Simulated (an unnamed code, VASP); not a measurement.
BP in VASP and in the unnamed code

The input INCAR:

```
SYSTEM = BP
PREC     = Accurate       ! precision mode
ENCUT    = 500            ! plane-wave cutoff, eV
EDIFF    = 1E-6           ! SCF threshold, eV
ISMEAR   = 0              ! smearing method
SIGMA    = 0.02           ! smearing width, eV
LREAL    = .False.        ! projectors in reciprocal space
LASPH    = .True.         ! aspherical terms in the spheres
NELM     = 120            ! most SCF steps
ALGO     = Normal         ! electronic algorithm
ISIF     = 2              ! what is computed and relaxed
LWAVE    = .False.        ! write WAVECAR
LCHARG   = .True.         ! write CHGCAR
GGA      = PE             ! functional
LELF     = .True.         ! ELF
LVHAR    = .True.       
NBANDS   = 16             ! bands
GGA_COMPAT= .False.
```

File KPOINTS:

```
Automatic mesh
0
Gamma
  10 6 8
  0 0 0
```

Contents of POSCAR:

```
BP
1.0
    3.1130547812      0.0000000000      0.0000000000
    0.0000000000      4.4025242245      0.0000000000
    0.0000000000      0.0000000000      3.2470656291
B P
2 2
Direct
    0.0000000000     -0.0022227271      0.0000060500
    0.5000000000      0.4977772729      0.5000060500
    0.5000000000      0.2522227271      0.0000060500
    0.0000000000      0.7522227271      0.5000060500
```

Input for the unnamed code:

```yaml
crystal:
  lattice:
    - [3.1130547812, 0.0, 0.0]
    - [0.0, 4.4025242245, 0.0]
    - [0.0, 0.0, 3.2470656291]
  atoms:
    - { symbol: B, position: [0.0, -0.0022227271, 6.05e-06] }
    - { symbol: P, position: [0.5, 0.2522227271, 6.05e-06] }
    - { symbol: B, position: [0.5, 0.4977772729, 0.50000605] }
    - { symbol: P, position: [0.0, 0.7522227271, 0.50000605] }
basis:
  ecutwfc: 420
kpoints:
  mp_grid: { grid: [10, 6, 8] }
  band_path:
    path:
      - [[0.0, 0.0, 0.0], [0.0, 1.0, 0.0], [-0.24999999, 1.0, 0.0]]
      - [[-0.75000001, 0.0, 0.0], [0.0, 0.0, 0.0], [0.0, 0.0, 0.7719873]]
      - [[0.0, 1.0, 0.2280127], [0.0, 1.0, 0.0]]
      - [[0.0, 0.0, 0.0], [-0.5, 0.5, 0.0], [-0.5, 0.5, 0.5], [0.0, 0.5, 0.5], [0.0, 0.0, 0.0], [-0.5, 0.0, 0.5], [-0.5, 0.5, 0.5]]
    npoints: 10
hamiltonian:
  xc: pbe
  pseudopotentials: { kind: paw, paw: { folder: soft_1 } }
scf:
  occupations: { method: gaussian, width: 0.02 }
  n_extra_bands: 8
output:
  forces: true
  stress: true
  eigenvalues: true
  write_density: true
  write_potential: true
  elf: true
  volumetric_format: npy
```

Alike in both runs: task single point; functional PBE; k mesh 10 × 6 × 8; occupations gaussian, width 0.02 eV; no spin polarisation.

|  | VASP | unnamed code |
| --- | --- | --- |
| version | VASP 6.6.1 | unnamed code |
| potentials or method | VASP PAW PBE potentials, release 64 (B, P) | scalar-relativistic, plane waves, PAW |
| plane-wave cutoff (eV) | 500 | 420 |
| valence electrons in the cell | 16 | 16 |

|  | VASP | unnamed code | unnamed code less VASP |
| --- | --- | --- | --- |
| gap on the k mesh at the Fermi level (eV) | 0.61 | 0.61 | +0.008 |
| least direct gap on the mesh (eV) | 0.61 | 0.61 | +0.008 |
| pressure (GPa) | 9.9 | 10.1 | +0.26 |

The functional is the same, so the differences come from potentials, cutoffs and numerics.

Cost of the runs:

- unnamed code: 2.2 s of wall time on 8 threads of an Intel Xeon Platinum 8488C (Sapphire Rapids), started by `dft run input.yaml --threads 8 --pin off --max-ram 22528MiB --backend cpu --events-out ev --progress --plain --runs-dir out`.

Each time is that of a single run on a shared host, so it is rough. A run may also have computed things that aren't shown. The unnamed code was a development build. These times show the scale of the cost.
